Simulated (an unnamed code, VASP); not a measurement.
# Co: VASP beside the unnamed code

Contents of INCAR:

```
  PREC = Accurate
  ENCUT = 520
  EDIFF = 1E-6
  ISMEAR = -1
  SIGMA = 0.05
  LREAL = F
  LASPH = T
  NELM = 150
  ALGO = Normal
  ISIF = 2
  LWAVE = F
  LCHARG = T
  ISPIN = 2
  MAGMOM = 3 3
  LORBIT = 11
  LMAXMIX = 4
  GGA = PE
  LELF = T
  LVHAR = T
  ISYM = 0
  NBANDS = 20
```

Contents of KPOINTS:

```
regular mesh
0
Gamma
  11 11 11
```

Contents of POSCAR:

```
Co
1.0
    3.6280000000      1.8140000000      1.8140000000
    1.8140000000      3.6280000000      1.8140000000
    1.8140000000      1.8140000000      3.6280000000
Co
2
Direct
    0.0000000000      0.0000000000      0.0000000000
    0.5000000000      0.5000000000      0.5000000000
```

Input for the unnamed code:

```yaml
crystal:
  lattice:
    - [3.628, 1.814, 1.814]
    - [1.814, 3.628, 1.814]
    - [1.814, 1.814, 3.628]
  atoms:
    - { symbol: Co, position: [0.0, 0.0, 0.0], spin: 3.0 }
    - { symbol: Co, position: [0.5, 0.5, 0.5], spin: 3.0 }
  symmetry: { detect: false, time_reversal: true }
magnetization:
  spin_polarized: true
hamiltonian:
  xc: pbe
  pseudopotentials: { kind: paw }
basis:
  ecutwfc: 420
kpoints:
  mp_grid: { grid: [11, 11, 11] }
scf:
  occupations: { method: fermi_dirac, width: 0.05 }
  lower_state_search: "off"
output:
  forces: true
  stress: true
```

Alike in both runs: task single point; functional PBE; k mesh 11 × 11 × 11; occupations fermi-dirac, width 0.05 eV; collinear spin.

```csv
,VASP,unnamed code
version,VASP 6.6.1,unnamed code
potentials or method,"VASP PAW PBE potentials, release 64 (Co)","PAW, plane waves, scalar-relativistic"
plane-wave cutoff (eV),520,420
valence electrons in the cell,18,34
```

|  | VASP | unnamed code | unnamed code less VASP |
| --- | --- | --- | --- |
| pressure (GPa) | -15.8 | -15.3 | +0.53 |
| traceless stress, the component that is largest in VASP (GPa) | -0.02 | -0.07 | -0.043 |
| net moment per atom (μB) | 1.69 | 1.72 | +0.027 |
| size of the moment on the site where the two differ most (μB) | 1.73 | 1.79 | +0.068 |

Site moments also hang on the region over which each program counts them. VASP's potentials hold 18 valence electrons a cell and the unnamed code's 34, so a difference there can come from the potentials and not from the codes.
